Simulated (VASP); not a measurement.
Nd3Si2I: relaxation of cell and atoms with PBE

Nd3Si2I:

```xyz
6
Lattice="-3.2929 3.2929 4.2767 3.2929 -3.2929 4.2767 3.2929 3.2929 -4.2767" Properties=species:S:1:pos:R:3 pbc="T T T"
Nd    0.0000    3.2929    0.0000
Nd    3.2929    0.0000    0.0000
Nd    0.0000    0.0000    0.0000
Si    0.0000    0.0000    6.3475
Si    0.0000    0.0000    2.2058
I     0.0000    0.0000    4.2767
```

The cell was generated, and may not be a known phase.

- Program: VASP 6.6.1
- Task: relaxation of cell and atoms
- Functional: PBE
- Potentials or basis: VASP PAW PBE potentials, release 64 (Nd_3, Si, I), 4f in core
- Cutoff: 500 eV
- k mesh: 3 × 3 × 3
- Occupations: gaussian, width 0.15 eV
- Spin: no spin polarisation
- Dipole correction: no
- Further INCAR settings: ALGO = Normal; EDIFF = 1e-07; IBRION = 2; EDIFFG = -0.08; NSW = 36; ISIF = 3

| Item | Value |
| --- | --- |
| Relaxed volume | 35.49 Å³/atom |
| Relaxed cell | a = 7.006 Å, b = 7.006 Å, c = 7.006 Å, α = 126.91°, β = 126.91°, γ = 78.39° |
| Space group after relaxing (to 0.1 Å) | I4/mmm (No. 139) |
| Energy gained by relaxing | 1154.8 meV/atom |
| Ionic steps | 6 |
| Pressure after relaxing | 0.0 GPa |
| Band gap on the k mesh | zero (bands 24 and 25 overlap by 0.55 eV) |

Forces on the atoms (eV/Å):
```
Nd   0.000  0.000  0.000
Nd   0.000  0.000  0.000
Nd   0.000  0.000  0.000
Si   0.000  0.000 -0.003
Si   0.000  0.000  0.003
I    0.000  0.000  0.000
```

Stress tensor (GPa, compression positive):
```
-0.13  0.00  0.00
 0.00 -0.13  0.00
 0.00  0.00  0.22
```

The path:
```
step  energy change (eV)  largest force (eV/Å)  pressure (GPa)  volume (Å³)
   1              0.0000                4.0316           18.95       185.49
   2             -5.4434                1.1115           -3.30       278.03
   3             -6.8141                0.0257           -1.43       230.56
   4             -6.8141                0.0515           -1.35       229.68
   5             -6.9014                0.0163           -0.64       220.41
   6             -6.9287                0.0025           -0.01       212.91
```

Final structure:
```
Nd Si I
1.0
    -3.13093    3.13093    5.42988
     3.13093   -3.13093    5.42988
     3.13093    3.13093   -5.42988
Nd Si I
3 2 1
Direct
  0.50000 0.00000 0.50000
  0.00000 0.50000 0.50000
  0.00000 0.00000 0.00000
  0.75677 0.75677 0.00000
  0.24323 0.24323 0.00000
  0.50000 0.50000 0.00000
```

Levels at points of the mesh, in eV from the Fermi level:
```
           k point  band 20  band 21  band 22  band 23  band 24  band 25  band 26  band 27  band 28
(0.00, 0.00, 0.00)    -2.21    -1.93    -1.54    -0.82    -0.73     1.01     1.04     1.10     1.10
```

Run time: 3.4 min on 1 thread of AMD EPYC 9R45 96-Core Processor (Zen 5) (shared host), peak memory 0.33 GiB.

Caveat: the k points lie up to 0.39 Å⁻¹ apart in the final cell, too coarse for converged energies and pressures of a metal; spin-orbit coupling is left out, which moves the levels of the heavy elements; the 4f electrons are frozen in the core, so they carry no moment and show no levels; the run has no spin polarisation. Spin polarisation is off, so any magnetic state and its effect on volume and gap are missing.
